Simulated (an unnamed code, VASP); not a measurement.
**Two plane-wave programs on HfSO**

```
CELL_PARAMETERS angstrom
3.40335 0.00000 0.00000
-1.70167 2.94738 0.00000
0.00000 0.00000 29.85314
ATOMIC_POSITIONS crystal
Hf 0.00000 0.00000 0.30968
O 0.33333 0.66667 0.33771
S 0.66667 0.33333 0.25704
```

Alike in both runs: task single point; functional HSE06; k mesh 6 × 6 × 1; no spin polarisation.

|  | VASP | unnamed code |
| --- | --- | --- |
| version | VASP 6.6.1 | unnamed code |
| potentials or method | VASP PAW PBE potentials, release 64 (Hf_pv, O, S) | plane waves, PAW |
| plane-wave cutoff (eV) | 520 | 420 |
| occupations | gaussian, width 0.01 eV | fixed |
| valence electrons in the cell | 22 | 38 |

```csv
,VASP,unnamed code,unnamed code less VASP
gap on the k mesh at the Fermi level (eV),2.97,2.99,+0.017
rms of the force components (eV/Å),0.104,0.017,-0.0874
```

Atom by atom the forces differ by 0.090 eV/Å (rms over components). VASP's potentials hold 22 valence electrons a cell and the unnamed code's 38, so a difference there can come from the potentials and not from the codes. The unnamed code's warnings: stress exchange threshold loose, stress scf threshold loose.

Neither program's run includes spin-orbit coupling.

Cost of the runs:

- unnamed code: 29 s of wall time on 1 NVIDIA H100 GPU, with 2 threads of an AMD EPYC 7R13 (Zen 3).

Each time is that of a single run on a host shared with other jobs, which can slow it. A run may also have computed things that aren't shown. The unnamed code was a development build. These times show the scale of the cost.
